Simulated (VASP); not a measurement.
# SiH6O in VASP: a series of runs, part 3 of 3

VASP 6.6.1.

### Step 5. Single point, PBEsol

Contents of INCAR:

```
SYSTEM = SiH6O
PREC = Accurate
ENCUT = 520
EDIFF = 1E-6
ISMEAR = -1
SIGMA = 0.02
LREAL = .FALSE.
LASPH = .TRUE.
NELM = 120
ALGO = Normal
ISIF = 2
LWAVE = .FALSE.
LCHARG = .TRUE.
GGA = PS
LELF = .TRUE.
LVHAR = .TRUE.
NBANDS = 42
GGA_COMPAT = .FALSE.
```

Contents of KPOINTS:

```
regular mesh
0
G
  1 1 1
  0 0 0
```

Contents of POSCAR:

```
SiH6O
1.0
    6.9062330000      0.0000000000      0.0000000000
    0.0000000000      6.9062330000      0.0000000000
    0.0000000000      0.0000000000      6.9062330000
Si H O
3 18 3
Direct
    0.6581590861      0.7539710867      0.0269032336
    0.2356856480      0.9919300435      0.9946232628
    0.4399793636      0.2053362520      0.3923412373
    0.6184268616      0.7046967573      0.2395951599
    0.8475676972      0.6777066456     -0.0104977634
    0.4898473596      0.6700179389     -0.0828816520
    0.6495871193      0.9573960218      0.0175783238
    0.0476526060      1.0753040044      1.0800967763
    0.3448913467      0.8581523386      1.1360027963
    0.1742049537      0.9009252946      0.8153504233
    0.3451230215      1.1615159813      0.9082375298
    0.3907050341     -0.0047493330      0.4133802031
    0.4200553326      0.3090831138      0.5782312876
    0.6104775208      0.2477616958      0.2798776120
    0.2926052451      0.2400150704      0.2069000568
    0.8986519858      0.6210476826      0.4730798975
    1.0181527325      0.7566643060      0.6164576260
    0.9551371927      0.1105233490      0.6337897954
    0.8101522205      0.0337086803      0.5306945190
    0.1669651169      0.4312481204      0.2888984487
   -0.0098751374      0.3273419822      0.2969346676
    0.8910211978      0.7440525102      0.5376302827
    0.8415151936      0.1744945472      0.5534420863
    0.0383856148      0.4650871177      0.2619807354
```

Potentials or basis: VASP PAW PBE potentials, release 64 (Si, H, O).

On the command line:

```console
> cat potpaw_PBE.64/Si/POTCAR potpaw_PBE.64/H/POTCAR potpaw_PBE.64/O/POTCAR > POTCAR
> mpirun -np 1 vasp_gam > vasp.out
```

OUTCAR:

```text
SYSTEM = SiH6O
   PREC = Accurate
   ENCUT = 520
   EDIFF = 1E-6
   ISMEAR = -1
   LREAL = .FALSE.
   LASPH = .TRUE.
   NELM = 120
   ISIF = 2
   GGA = PS

 ion  position               nearest neighbor table
   1  0.658  0.754  0.027-   7 1.41   5 1.43   6 1.50   4 1.53
   2  0.236  0.992  0.995-  10 1.45  11 1.52   8 1.54   9 1.54
   3  0.440  0.205  0.392-  14 1.44  13 1.48  12 1.50  15 1.65
   4  0.618  0.705  0.240-   1 1.53
   5  0.848  0.678  0.990-   1 1.43
   6  0.490  0.670  0.917-   1 1.50
   7  0.650  0.957  0.018-   1 1.41
   8  0.048  0.075  0.080-   2 1.54
   9  0.345  0.858  0.136-   2 1.54
[... 10 lines left out ...]
  20  0.167  0.431  0.289-  24 0.94
  21  0.990  0.327  0.297-  24 1.04
  22  0.891  0.744  0.538-  16 0.96  17 1.04
  23  0.842  0.174  0.553-  19 1.01  18 1.06
  24  0.038  0.465  0.262-  20 0.94  21 1.04

  LATTYP: Found a simple cubic cell.
 ALAT       =     6.9062330000

  Lattice vectors:

 A1 = (   6.9062330000,   0.0000000000,   0.0000000000)
 A2 = (   0.0000000000,   6.9062330000,   0.0000000000)
 A3 = (   0.0000000000,   0.0000000000,   6.9062330000)

Analysis of symmetry for initial positions (statically):
=====================================================================
 Subroutine PRICEL returns:
 Original cell was already a primitive cell.

 Routine SETGRP: Setting up the symmetry group for a
 simple cubic supercell.

 Subroutine GETGRP returns: Found  1 space group operations
 (whereof  1 operations were pure point group operations)
 out of a pool of 48 trial point group operations.

The static configuration has the point symmetry C_1 .

Analysis of symmetry for dynamics (positions and initial velocities):
=====================================================================
 Subroutine PRICEL returns:
 Original cell was already a primitive cell.

 Routine SETGRP: Setting up the symmetry group for a
 simple cubic supercell.

 Subroutine GETGRP returns: Found  1 space group operations
 (whereof  1 operations were pure point group operations)
 out of a pool of 48 trial point group operations.

The dynamic configuration has the point symmetry C_1 .

 Subroutine INISYM returns: Found  1 space group operations
 (whereof  1 operations are pure point group operations),
 and found     1 'primitive' translations

----------------------------------------------------------------------------------------

                                     Primitive cell

  volume of cell :     329.4001

  direct lattice vectors                    reciprocal lattice vectors
     6.906233000  0.000000000  0.000000000     0.144796737  0.000000000  0.000000000
     0.000000000  6.906233000  0.000000000     0.000000000  0.144796737  0.000000000
     0.000000000  0.000000000  6.906233000     0.000000000  0.000000000  0.144796737

  length of vectors
     6.906233000  6.906233000  6.906233000     0.144796737  0.144796737  0.144796737

  position of ions in fractional coordinates (direct lattice)
     0.658159086  0.753971087  0.026903234
     0.235685648  0.991930043  0.994623263
     0.439979364  0.205336252  0.392341237
     0.618426862  0.704696757  0.239595160
     0.847567697  0.677706646  0.989502237
     0.489847360  0.670017939  0.917118348
[... 16 lines left out ...]
     0.841515194  0.174494547  0.553442086
     0.038385615  0.465087118  0.261980735

  ion indices of the primitive-cell ions
   primitive index   ion index
                 1           1
                 2           2
                 3           3
                 4           4
                 5           5
                 6           6
[... 16 lines left out ...]
                23          23
                24          24

----------------------------------------------------------------------------------------

 KPOINTS: regular mesh

Automatic generation of k-mesh.
 Grid dimensions read from file:
 generate k-points for:    1    1    1

 Generating k-lattice:

  Cartesian coordinates                     Fractional coordinates (reciprocal lattice)
     0.144796737  0.000000000  0.000000000     1.000000000  0.000000000  0.000000000
     0.000000000  0.144796737  0.000000000     0.000000000  1.000000000  0.000000000
     0.000000000  0.000000000  0.144796737     0.000000000  0.000000000  1.000000000

  Length of vectors
     0.144796737  0.144796737  0.144796737

  Shift w.r.t. Gamma in fractional coordinates (k-lattice)
     0.000000000  0.000000000  0.000000000

 Subroutine IBZKPT returns following result:
 ===========================================

 Found      1 irreducible k-points:

 Following reciprocal coordinates:
            Coordinates               Weight
  0.000000  0.000000  0.000000      1.000000
   k-points           NKPTS =      1   k-points in BZ     NKDIM =      1   number of bands    NBANDS=     42
   number of dos      NEDOS =    301   number of ions     NIONS =     24
   total plane-waves  NPLWV = 157464
   dimension x,y,z NGX =    54 NGY =   54 NGZ =   54
   dimension x,y,z NGXF=   108 NGYF=  108 NGZF=  108
   ions per type =               3  18   3
   NGX,Y,Z   is equivalent  to a cutoff of  13.00, 13.00, 13.00 a.u.
   NGXF,Y,Z  is equivalent  to a cutoff of  26.00, 26.00, 26.00 a.u.
 SYSTEM =  SiH6O
   PREC   = accura    normal or accurate (medium, high low for compatibility)
   ISTART =      0    job   : 0-new  1-cont  2-samecut
   ICHARG =      2    charge: 1-file 2-atom 10-const
   ISPIN  =      1    spin polarized calculation?
   LNONCOLLINEAR =      F non collinear calculations
   LSORBIT =      F    spin-orbit coupling
   LASPH  =      T    aspherical Exc in radial PAW
   ENCUT  =  520.0 eV  38.22 Ry    6.18 a.u.  12.84 12.84 12.84*2*pi/ulx,y,z
   NELM   =    120;   NELMIN=  2; NELMDL= -5     # of ELM steps
   EDIFF  = 0.1E-05   stopping-criterion for ELM
   LREAL  =      F    real-space projection
   EDIFFG = 0.1E-04   stopping-criterion for IOM
   NSW    =      0    number of steps for IOM
   IBRION =     -1    ionic relax: 0-MD 1-quasi-New 2-CG
   NFREE  =      0    steps in history (QN), initial steepest desc. (CG)
   ISIF   =      2    stress and relaxation
   ISYM   =      2    0-nonsym 1-usesym 2-fastsym
   POTIM  = 0.5000    time-step for ionic-motion
   TEBEG  =    0.0;   TEEND  =   0.0 temperature during run
   PSTRESS=    0.0 pullay stress
   NELECT =      48.0000    total number of electrons
   NUPDOWN=      -1.0000    fix difference up-down
   EMIN   =  10.00;   EMAX   =-10.00  energy-range for DOS
   EFERMI =   0.00;   METHOD = LEGACY
   ISMEAR =    -1;   SIGMA  =   0.02  broadening in eV -4-tet -1-fermi 0-gaus
   EFERMI_NEDOS =   21; number of points for ismear=-14 and -15
   IALGO  =     38    algorithm
   IMIX   =      4    mixing-type and parameters
     AMIX     =   0.40;   BMIX     =  1.00
     AMIX_MAG =   1.60;   BMIX_MAG =  1.00
  volume/ion in A,a.u.               =      13.73        92.62
  Fermi-wavevector in a.u.,A,eV,Ry     =   0.861484  1.627969 10.097634  0.742155
  Thomas-Fermi vector in A             =   1.979145
   LORBIT       =      0    0 simple, 1 ext, 2 COOP (PROOUT), +10 PAW based schemes
   GGA     = PS    functional components
   LHFCALC =     F    Hartree Fock is set to
   AEXX    =    0.0000 exact exchange contribution
   IVDW    =     0    specifies the selected vdW correction
   LEPSILON=     F    determine dielectric tensor
   LRPA    =     F    only Hartree local field effects (RPA)
 non-spin polarized calculation
  energy-cutoff  :      520.00
  volume of cell :      329.40
 maximum number of plane-waves:      4415
 NGX is ok and might be reduce to    50
   NGX = 25   NGY = 25   NGZ = 25

 number of electron      48.0000007 magnetization

 Free energy of the ion-electron system (eV)
  ---------------------------------------------------
  ext. energy  EPLUGINS =         0.00000000
  ---------------------------------------------------
  free energy    TOTEN  =       -97.91201362 eV

  energy without entropy =      -97.91201362  energy(sigma->0) =      -97.91201362

 E-fermi :  -3.1764     XC(G=0):  -6.2088

 val. band max:       -3.6533942535   @ k =   0.0000   0.0000   0.0000
 cond. band min:       1.3104343734   @ k =   0.0000   0.0000   0.0000
 fundamental gap:      4.9638286270
 Fermi energy:        -3.1763632545

 k-point     1 :       0.0000    0.0000    0.0000
  band No.  band energies     occupation
      1     -21.9967      2.00000
      2     -21.8410      2.00000
      3     -21.4694      2.00000
      4     -11.1419      2.00000
      5     -10.2570      2.00000
      6      -9.8294      2.00000
[... 28 lines left out ...]
     35       4.5244      0.00000
     36       4.6860      0.00000
 [bands above 36 left out]

------------------------ aborting loop because EDIFF is reached ----------------------------------------

  FORCE on cell =-STRESS in cart. coord.  units (eV):
  Direction    XX          YY          ZZ          XY          YZ          ZX
  --------------------------------------------------------------------------------------
  -------------------------------------------------------------------------------------
  Total        1.4730686      1.2014239     -3.2818937     -0.5741215      4.1776471     -2.4185906
  in kB        7.1648959      5.8436363    -15.9628859     -2.7924840     20.3197638    -11.7638444
  external PRESSURE =      -0.9847846 kB  Pullay stress =       0.0000000 kB

 VOLUME and BASIS-vectors are now :
 -----------------------------------------------------------------------------
  energy-cutoff  :      520.00
  volume of cell :      329.40
      direct lattice vectors                 reciprocal lattice vectors
     6.906233000  0.000000000  0.000000000     0.144796737  0.000000000  0.000000000
     0.000000000  6.906233000  0.000000000     0.000000000  0.144796737  0.000000000
     0.000000000  0.000000000  6.906233000     0.000000000  0.000000000  0.144796737

 POSITION                                       TOTAL-FORCE (eV/Angst)
 -----------------------------------------------------------------------------------
      4.54540      5.20710      0.18580        -1.029808     -1.711277      1.248292
      1.62770      6.85050      6.86910        -0.384051      0.935424      0.878905
      3.03860      1.41810      2.70960        -1.454617     -0.515397     -1.564655
      4.27100      4.86680      1.65470        -0.059719      0.098233     -0.415056
      5.85350      4.68040      6.83373         0.989121     -0.448051     -0.522239
      3.38300      4.62730      6.33383         0.418049     -0.086375     -0.215093
[... 16 lines left out ...]
      5.81170      1.20510      3.82220         2.399023     -3.149198      1.558979
      0.26510      3.21200      1.80930        -2.972099     -1.742782      0.466547
 -----------------------------------------------------------------------------------
    total drift:                               -0.001462      0.000696     -0.000956

  FREE ENERGIE OF THE ION-ELECTRON SYSTEM (eV)
  ---------------------------------------------------
  free  energy   TOTEN  =       -97.9120136242 eV

  energy  without entropy=      -97.9120136242  energy(sigma->0) =      -97.91201362
```

It took 29 s on 1 thread of Intel Xeon 8481C, shared host; peak memory 0.38 GiB.

Results:

* Free energy: -97.9120 eV
* Pressure: -0.1 GPa
* Largest force: 4.255 eV/Å

Forces in eV/Å, atoms in the order of the input:
```
Si  -1.030 -1.711  1.248
Si  -0.384  0.935  0.879
Si  -1.455 -0.515 -1.565
H   -0.060  0.098 -0.415
H    0.989 -0.448 -0.522
H    0.418 -0.086 -0.215
H    0.057  1.895 -0.267
H    0.398 -0.322 -0.131
H   -0.571  0.554 -0.535
H   -0.240 -0.926 -0.823
H    0.193 -0.182  0.277
H    0.375 -0.065  0.327
H   -0.271  0.341  0.106
H    1.017  0.018 -0.199
H    0.751  0.165  1.652
H    0.430 -0.858 -0.795
H   -1.993 -0.430 -1.239
H   -1.228  2.297 -0.702
H   -0.958  0.522 -0.918
H    2.706  0.158  0.214
H   -0.305  1.802 -0.439
O    1.732  1.649  2.036
O    2.399 -3.149  1.559
O   -2.972 -1.743  0.467
```

Levels at points of the mesh, in eV from the Fermi level:
| k point | band 20 | band 21 | band 22 | band 23 | band 24 | band 25 | band 26 | band 27 | band 28 | band 29 |
| --- | --- | --- | --- | --- | --- | --- | --- | --- | --- | --- |
| (0.00, 0.00, 0.00) | -1.15 | -1.07 | -0.75 | -0.62 | -0.48 | 4.49 | 5.22 | 5.63 | 5.77 | 5.87 |

Caveat: the k points lie up to 0.91 Å⁻¹ apart, too coarse for converged energies, forces and pressures; the PAW data sets were made with another functional, which shifts forces and pressure a little.

### Step 6. Single point, PBEsol

This run uses another cell than the first one, of 18.83 Å³/atom.

Contents of INCAR:

```
PREC = Accurate ; ENCUT = 520
EDIFF = 1E-6 ; ISMEAR = -1
SIGMA = 0.02 ; LREAL = False
LASPH = True ; NELM = 120
ALGO = Normal ; ISIF = 2
LWAVE = False ; LCHARG = True
GGA = PS ; LELF = True
LVHAR = True ; NBANDS = 42
GGA_COMPAT = False
```

Contents of KPOINTS:

```
regular mesh
0
Gamma
  1 1 1
```

Contents of POSCAR:

```
SiH6O
1.0
    7.6735910000      0.0000000000      0.0000000000
    0.0000000000      7.6735910000      0.0000000000
    0.0000000000      0.0000000000      7.6735910000
Si H O
3 18 3
Direct
    0.7223215311      0.8136607750      0.0466926111
    0.3591147873      1.1128948624      0.8565481272
    0.4620652834      0.1565368808      0.3895959532
    0.9024067089      0.9027976602      0.0633341026
    0.7317434562      0.6387361536      0.1123333261
    0.5740988802      0.8636895034      0.1745206384
    0.6874877746      0.8873420541     -0.1299391641
    0.3343545414      1.0030245292      1.0043798269
    0.5160426194      1.0480490816      0.7598789146
    0.1582049395      1.0776310596      0.7942695929
    0.4274139709      1.3029362654      0.9305812624
    0.4527215485     -0.0218281115      0.4241169486
    0.5328795866      0.2903464623      0.5260770349
    0.5748807827      0.1871353321      0.2112830877
    0.2703427900      0.1817011097      0.4081791693
    0.9786031077      0.6218991864      0.7373731542
    1.0462116107      0.5789727391      0.5653676356
    0.9092483558      0.1792902436      0.6809328253
    0.9946712041      0.0616660440      0.5207991930
    0.0888501876      0.4707704646      0.3175175742
   -0.0830510774      0.3554137822      0.3480378352
    1.0633222438      0.6745733516      0.6672755950
    0.8930369106      0.1081892428      0.5810447807
   -0.0236004238      0.4654665593      0.3851782041
```

Potentials or basis: VASP PAW PBE potentials, release 64 (Si, H, O).

On the command line:

```console
> cat potpaw_PBE.64/Si/POTCAR potpaw_PBE.64/H/POTCAR potpaw_PBE.64/O/POTCAR > POTCAR
> mpirun -np 1 vasp_gam > vasp.out
```

Wall time 48 s (1 thread of Intel Xeon 8481C, shared host); peak memory 0.48 GiB.

It converged, with:

| Item | Value |
| --- | --- |
| Free energy | -96.8804 eV |
| Pressure | -0.8 GPa |
| Largest force | 3.843 eV/Å |

Forces on the atoms (eV/Å):
```
Si   0.157  1.936  0.750
Si  -0.694  1.504 -0.043
Si   1.245  2.597 -0.679
H   -0.620 -0.307  0.581
H    0.357 -1.470 -0.481
H    0.750  0.386 -0.570
H   -0.391 -0.805 -0.245
H    0.159 -0.802  1.326
H   -0.484 -0.085 -0.285
H    1.716  0.810 -0.207
H   -1.021 -1.407 -0.796
H    0.611 -2.029  0.605
H   -0.165 -0.862 -0.591
H   -1.185 -0.052  1.338
H   -0.364  0.606 -0.679
H   -1.617 -0.448  1.940
H    0.485  2.061  1.479
H    1.070  0.455  0.641
H    0.222  0.354  0.948
H   -1.300 -0.224  0.598
H    0.570  0.772  0.578
O    1.017 -1.574 -3.355
O   -1.403 -0.859 -1.700
O    0.886 -0.556 -1.153
```

Stress tensor (GPa, compression positive):
```
-2.03 -1.72  0.80
-1.72  0.11 -1.59
 0.80 -1.59 -0.53
```

Levels at points of the mesh, in eV from the Fermi level:
```csv
k point,band 20,band 21,band 22,band 23,band 24,band 25,band 26,band 27,band 28,band 29
"(0.00, 0.00, 0.00)",-1.63,-1.52,-1.29,-1.21,-0.54,3.68,4.32,4.59,4.92,5.15
```

Caveat: the k points lie up to 0.82 Å⁻¹ apart, too coarse for converged energies, forces and pressures; the atoms stand as in a frame of molecular dynamics; the PAW data sets were made with another functional, which shifts forces and pressure a little.

### Step 7. Overview

| cell | pressure (GPa) | largest force (eV/Å) |
| --- | --- | --- |
| a = 6.906 Å, 24 atoms, atomic positions A | 0.6 | 6.11 |
| a = 6.906 Å, 24 atoms, atomic positions B | 1.3 | 4.05 |
| a = 6.906 Å, 24 atoms, atomic positions C | -0.1 | 4.25 |
| a = 7.674 Å, 24 atoms, atomic positions D | -0.8 | 3.84 |

Alike in all rows: task single point; level PBEsol; potentials or basis VASP PAW PBE potentials, release 64 (Si, H, O); no spin polarisation; k mesh 1 × 1 × 1; cutoff (eV) 520; smearing fermi-dirac 0.02 eV.

Caveats: all runs use coarse meshes; the PAW data sets were made with another functional, which shifts forces and pressure a little; the atoms stand as in a frame of molecular dynamics (at least some runs).

Total energies depend on the potentials used, so only differences within one code and one set of settings carry meaning.
